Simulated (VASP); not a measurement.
# Ti (P2_1/m) in VASP: a series of runs

Runs on Ti. Level: PBEsol. Tasks: single point.

All numbers are computed with VASP 6.6.1; they aren't measurements. Logs are shortened: lines on timing, memory, paths and dates and some standing lists are left out, and cuts for length are marked.

## (1) The cell of the first run

Symmetry: P2_1/m, No. 11, monoclinic system. Conventional cell: a = 3.210 Å, b = 3.210 Å, c = 3.210 Å, α = 90.00°, β = 90.00°, γ = 90.00°. Within 3.5 Å of Ti (site symmetry m) lie 14 Ti at 2.65 to 3.21 Å.

## (2) Single point, PBEsol (atoms displaced along several vibrational modes)

File INCAR:

```
SYSTEM = Ti
ALGO = Fast
EDIFF = 1E-6
ENCUT = 520
GGA = PS
ISIF = 2
ISMEAR = 0
LASPH = .TRUE.
LCHARG = .FALSE.
LREAL = .FALSE.
LWAVE = .FALSE.
NBANDS = 19
NELM = 60
PREC = Accurate
SIGMA = 0.15
```

File KPOINTS:

```
k-points
0
G
  14 14 14
  0 0 0
```

File POSCAR:

```
Ti
1.0
    0.0000000000     -3.2099008398      0.0000000000
   -3.2099008398      0.0000000000      0.0000000000
    0.0000000000      0.0000000000     -3.2099008398
Ti
2
Direct
    0.5114645286      0.5229290572      0.5000000000
   -0.0114645286     -0.0229290572      0.0000000000
```

Potentials or basis: VASP PAW PBE potentials, release 64 (Ti_sv).

Run with:

```console
$ cat potpaw_PBE.64/Ti_sv/POTCAR > POTCAR
$ mpirun -np 1 vasp_std > vasp.out
```

OUTCAR:

```text
SYSTEM = Ti
   EDIFF = 1E-6
   ENCUT = 520
   GGA = PS
   ISIF = 2
   ISMEAR = 0
   LASPH = .TRUE.
   LREAL = .FALSE.
   NELM = 60
   PREC = Accurate

 ion  position               nearest neighbor table
   1  0.511  0.523  0.500-   2 2.65   2 2.65   2 2.74   2 2.74   2 2.83   2 2.83   2 2.91   2 2.91

   2  0.989  0.977  0.000-   1 2.65   1 2.65   1 2.74   1 2.74   1 2.83   1 2.83   1 2.91   1 2.91

  LATTYP: Found a simple cubic cell.
 ALAT       =     3.2099008398

  Lattice vectors:

 A1 = (   0.0000000000,  -3.2099008398,   0.0000000000)
 A2 = (  -3.2099008398,   0.0000000000,   0.0000000000)
 A3 = (   0.0000000000,   0.0000000000,  -3.2099008398)

Analysis of symmetry for initial positions (statically):
=====================================================================
 Subroutine PRICEL returns:
 Original cell was already a primitive cell.

 Routine SETGRP: Setting up the symmetry group for a
 simple cubic supercell.

 Subroutine GETGRP returns: Found  4 space group operations
 (whereof  2 operations were pure point group operations)
 out of a pool of 48 trial point group operations.

The static configuration has the point symmetry C_1h.
 The point group associated with its full space group is C_2h.

Analysis of symmetry for dynamics (positions and initial velocities):
=====================================================================
 Subroutine PRICEL returns:
 Original cell was already a primitive cell.

 Routine SETGRP: Setting up the symmetry group for a
 simple cubic supercell.

 Subroutine GETGRP returns: Found  4 space group operations
 (whereof  2 operations were pure point group operations)
 out of a pool of 48 trial point group operations.

The dynamic configuration has the point symmetry C_1h.
 The point group associated with its full space group is C_2h.

 Subroutine INISYM returns: Found  4 space group operations
 (whereof  2 operations are pure point group operations),
 and found     1 'primitive' translations

----------------------------------------------------------------------------------------

                                     Primitive cell

  volume of cell :      33.0731

  direct lattice vectors                    reciprocal lattice vectors
     0.000000000 -3.209900840  0.000000000     0.000000000 -0.311536103  0.000000000
[... 82 lines left out ...]
   LSORBIT =      F    spin-orbit coupling
   LASPH  =      T    aspherical Exc in radial PAW
   ENCUT  =  520.0 eV  38.22 Ry    6.18 a.u.   5.97  5.97  5.97*2*pi/ulx,y,z
   NELM   =     60;   NELMIN=  2; NELMDL= -5     # of ELM steps
   EDIFF  = 0.1E-05   stopping-criterion for ELM
   LREAL  =      F    real-space projection
   EDIFFG = 0.1E-04   stopping-criterion for IOM
   NSW    =      0    number of steps for IOM
   IBRION =     -1    ionic relax: 0-MD 1-quasi-New 2-CG
   NFREE  =      0    steps in history (QN), initial steepest desc. (CG)
   ISIF   =      2    stress and relaxation
   ISYM   =      2    0-nonsym 1-usesym 2-fastsym
   POTIM  = 0.5000    time-step for ionic-motion
   TEBEG  =    0.0;   TEEND  =   0.0 temperature during run
   PSTRESS=    0.0 pullay stress
   NELECT =      24.0000    total number of electrons
   NUPDOWN=      -1.0000    fix difference up-down
   EMIN   =  10.00;   EMAX   =-10.00  energy-range for DOS
   EFERMI =   0.00;   METHOD = LEGACY
   ISMEAR =     0;   SIGMA  =   0.15  broadening in eV -4-tet -1-fermi 0-gaus
   EFERMI_NEDOS =   21; number of points for ismear=-14 and -15
   IALGO  =     68    algorithm
   IMIX   =      4    mixing-type and parameters
     AMIX     =   0.40;   BMIX     =  1.00
     AMIX_MAG =   1.60;   BMIX_MAG =  1.00
  volume/ion in A,a.u.               =      16.54       111.59
  Fermi-wavevector in a.u.,A,eV,Ry     =   1.471139  2.780049 29.446397  2.164249
  Thomas-Fermi vector in A             =   2.586311
   LORBIT       =      0    0 simple, 1 ext, 2 COOP (PROOUT), +10 PAW based schemes
   GGA     = PS    functional components
   LHFCALC =     F    Hartree Fock is set to
   AEXX    =    0.0000 exact exchange contribution
   IVDW    =     0    specifies the selected vdW correction
   LEPSILON=     F    determine dielectric tensor
   LRPA    =     F    only Hartree local field effects (RPA)
 non-spin polarized calculation
 RMM-DIIS sequential band-by-band and
 Gauss-broadening in eV      SIGMA  =   0.15
  energy-cutoff  :      520.00
  volume of cell :       33.07
 maximum number of plane-waves:       912
   NGX = 11   NGY = 11   NGZ = 11

 number of electron      23.9999999 magnetization

 Free energy of the ion-electron system (eV)
  ---------------------------------------------------
  ext. energy  EPLUGINS =         0.00000000
  ---------------------------------------------------
  free energy    TOTEN  =       -16.43007391 eV

  energy without entropy =      -16.38182112  energy(sigma->0) =      -16.40594752

 E-fermi :   8.4625     XC(G=0): -11.8599

 val. band max:        8.4623183427   @ k =   0.2857  -0.2143  -0.1429
 cond. band min:       8.4627178751   @ k =   0.2857   0.5000   0.2857
 fundamental gap:      0.0003995323
 Fermi energy:         8.4625385132

 k-point     1 :       0.0000    0.0000    0.0000
  band No.  band energies     occupation
      1     -47.7301      2.00000
      2     -47.4361      2.00000
      3     -24.1755      2.00000
      4     -24.1749      2.00000
      5     -24.1444      2.00000
      6     -23.6231      2.00000
[... 505 lines left out ...]
      6     -23.6505      2.00000
[... 11 lines left out ...]
     18      12.3137      0.00000
     19      12.6707      0.00000

 [... further k-points ...]

------------------------ aborting loop because EDIFF is reached ----------------------------------------

  FORCE on cell =-STRESS in cart. coord.  units (eV):
  Direction    XX          YY          ZZ          XY          YZ          ZX
  --------------------------------------------------------------------------------------
  -------------------------------------------------------------------------------------
  Total        0.0502089      0.1264436      0.1722445      0.1692089      0.0000000      0.0000000
  in kB        2.4322977      6.1253713      8.3441320      8.1970731      0.0000000      0.0000000
  external PRESSURE =       5.6339337 kB  Pullay stress =       0.0000000 kB

 VOLUME and BASIS-vectors are now :
 -----------------------------------------------------------------------------
  energy-cutoff  :      520.00
  volume of cell :       33.07
      direct lattice vectors                 reciprocal lattice vectors
     0.000000000 -3.209900840  0.000000000     0.000000000 -0.311536103  0.000000000
    -3.209900840  0.000000000  0.000000000    -0.311536103  0.000000000  0.000000000
     0.000000000  0.000000000 -3.209900840     0.000000000  0.000000000 -0.311536103

 POSITION                                       TOTAL-FORCE (eV/Angst)
 -----------------------------------------------------------------------------------
     -1.67855     -1.64175     -1.60495         0.730485      0.405779      0.000000
     -3.13630     -3.17310      0.00000        -0.730485     -0.405779      0.000000
 -----------------------------------------------------------------------------------
    total drift:                                0.000000     -0.000000     -0.000000

  FREE ENERGIE OF THE ION-ELECTRON SYSTEM (eV)
  ---------------------------------------------------
  free  energy   TOTEN  =       -16.4300739145 eV

  energy  without entropy=      -16.3818211240  energy(sigma->0) =      -16.40594752
```

OSZICAR:

```text
N       E                     dE             d eps       ncg     rms          rms(c)
DAV:   1     0.252925972340E+03    0.25293E+03   -0.12332E+04 30424   0.157E+03
DAV:   2     0.647704900011E+01   -0.24645E+03   -0.24238E+03 31059   0.440E+02
DAV:   3    -0.177027916525E+02   -0.24180E+02   -0.23795E+02 56397   0.119E+02
[... 27 lines left out ...]
RMM:  31    -0.164300697003E+02   -0.19086E-05   -0.21777E-05 37237   0.210E-02    0.393E-03
RMM:  32    -0.164300711053E+02   -0.14050E-05   -0.16318E-05 36823   0.201E-02    0.113E-03
RMM:  33    -0.164300722699E+02   -0.11647E-05   -0.14188E-05 34764   0.163E-02    0.195E-03
RMM:  34    -0.164300731758E+02   -0.90592E-06   -0.10865E-05 34609   0.149E-02    0.128E-03
RMM:  35    -0.164300739145E+02   -0.73866E-06   -0.90173E-06 33456   0.131E-02
   1 F= -.16430074E+02 E0= -.16405948E+02  d E =-.482528E-01
```

Run time: 12 min. Hardware: 1 thread of Intel Xeon 8481C, shared host; peak memory 0.48 GiB.

Results:

```yaml
Free_energy: -16.4301 eV
Pressure: 0.6 GPa
Largest_force: 0.836 eV/Å
Band_gap_on_the_k_mesh: zero (bands 12 and 13 overlap by 1.52 eV)
```

Forces on the atoms (eV/Å):
```
Ti   0.730  0.406  0.000
Ti  -0.730 -0.406  0.000
```

Stress tensor (GPa, compression positive):
```
0.24 0.82 0.00
0.82 0.61 0.00
0.00 0.00 0.83
```

Caveat: the cell differs from its parent crystal (atoms displaced along several vibrational modes); the PAW data sets were made with another functional, which shifts forces and pressure a little.

## (3) Single point, PBEsol (atoms displaced along several vibrational modes)

File INCAR:

```
  ALGO = Fast
  EDIFF = 1E-6
  ENCUT = 520
  GGA = PS
  ISIF = 2
  ISMEAR = 0
  LASPH = T
  LCHARG = F
  LREAL = F
  LWAVE = F
  NBANDS = 19
  NELM = 80
  PREC = Accurate
  SIGMA = 0.15
```

File KPOINTS:

```
k-points
0
Gamma
  14 14 14
```

File POSCAR:

```
Ti
1.0
    0.0000000000     -3.2099008398      0.0000000000
   -3.2099008398      0.0000000000      0.0000000000
    0.0000000000      0.0000000000     -3.2099008398
Ti
2
Direct
    0.5229290572      0.5458581144      0.5000000000
   -0.0229290572     -0.0458581144      0.0000000000
```

Potentials or basis: VASP PAW PBE potentials, release 64 (Ti_sv).

Run with:

```console
$ cat potpaw_PBE.64/Ti_sv/POTCAR > POTCAR
$ mpirun -np 1 vasp_std > vasp.out
```

OUTCAR:

```text
EDIFF = 1E-6
   ENCUT = 520
   GGA = PS
   ISIF = 2
   ISMEAR = 0
   LASPH = T
   LREAL = F
   NELM = 80
   PREC = Accurate

 ion  position               nearest neighbor table
   1  0.523  0.546  0.500-   2 2.53   2 2.53   2 2.71   2 2.71   2 2.88   2 2.88
   2  0.977  0.954  0.000-   1 2.53   1 2.53   1 2.71   1 2.71   1 2.88   1 2.88

  LATTYP: Found a simple cubic cell.
 ALAT       =     3.2099008398

  Lattice vectors:

 A1 = (   0.0000000000,  -3.2099008398,   0.0000000000)
[... 716 lines left out ...]

------------------------ aborting loop because EDIFF is reached ----------------------------------------

  FORCE on cell =-STRESS in cart. coord.  units (eV):
  Direction    XX          YY          ZZ          XY          YZ          ZX
  --------------------------------------------------------------------------------------
  -------------------------------------------------------------------------------------
  Total        0.0976779      0.5425894      0.8312300      0.4477742      0.0000000      0.0000000
  in kB        4.7318609     26.2849426     40.2677121     21.6917614      0.0000000      0.0000000
  external PRESSURE =      23.7615052 kB  Pullay stress =       0.0000000 kB

 VOLUME and BASIS-vectors are now :
 -----------------------------------------------------------------------------
  energy-cutoff  :      520.00
  volume of cell :       33.07
      direct lattice vectors                 reciprocal lattice vectors
     0.000000000 -3.209900840  0.000000000     0.000000000 -0.311536103  0.000000000
    -3.209900840  0.000000000  0.000000000    -0.311536103  0.000000000  0.000000000
     0.000000000  0.000000000 -3.209900840     0.000000000  0.000000000 -0.311536103

 POSITION                                       TOTAL-FORCE (eV/Angst)
 -----------------------------------------------------------------------------------
     -1.75215     -1.67855     -1.60495         1.532221      0.957626      0.000000
     -3.06270     -3.13630      0.00000        -1.532221     -0.957626      0.000000
 -----------------------------------------------------------------------------------
    total drift:                               -0.000000     -0.000000      0.000000

  FREE ENERGIE OF THE ION-ELECTRON SYSTEM (eV)
  ---------------------------------------------------
  free  energy   TOTEN  =       -16.2123931888 eV

  energy  without entropy=      -16.1628669894  energy(sigma->0) =      -16.18763009
```

OSZICAR:

```text
N       E                     dE             d eps       ncg     rms          rms(c)
DAV:   1     0.250068046392E+03    0.25007E+03   -0.12042E+04 30416   0.156E+03
DAV:   2     0.737129243703E+01   -0.24270E+03   -0.23867E+03 31065   0.440E+02
DAV:   3    -0.173186405809E+02   -0.24690E+02   -0.24328E+02 56547   0.118E+02
[... 26 lines left out ...]
RMM:  30    -0.162123890179E+02   -0.19234E-05   -0.21058E-05 41868   0.272E-02    0.318E-03
RMM:  31    -0.162123905172E+02   -0.14993E-05   -0.17091E-05 40796   0.228E-02    0.438E-03
RMM:  32    -0.162123916060E+02   -0.10888E-05   -0.12918E-05 38625   0.194E-02    0.502E-03
RMM:  33    -0.162123925273E+02   -0.92138E-06   -0.10979E-05 38050   0.174E-02    0.584E-03
RMM:  34    -0.162123931888E+02   -0.66144E-06   -0.86403E-06 36050   0.153E-02
   1 F= -.16212393E+02 E0= -.16187630E+02  d E =-.495262E-01
```

Run time: 12 min. Hardware: 1 thread of Intel Xeon 8481C, shared host; peak memory 0.48 GiB.

What came out:

```yaml
Free_energy: -16.2124 eV
Pressure: 2.4 GPa
Largest_force: 1.807 eV/Å
Band_gap_on_the_k_mesh: zero (bands 12 and 13 overlap by 1.38 eV)
```

Forces in eV/Å, atoms in the order of the input:
```
Ti   1.532  0.958  0.000
Ti  -1.532 -0.958  0.000
```

Stress tensor (GPa, compression positive):
```
0.47 2.17 0.00
2.17 2.63 0.00
0.00 0.00 4.03
```

Caveat: the cell differs from its parent crystal (atoms displaced along several vibrational modes); the PAW data sets were made with another functional, which shifts forces and pressure a little.
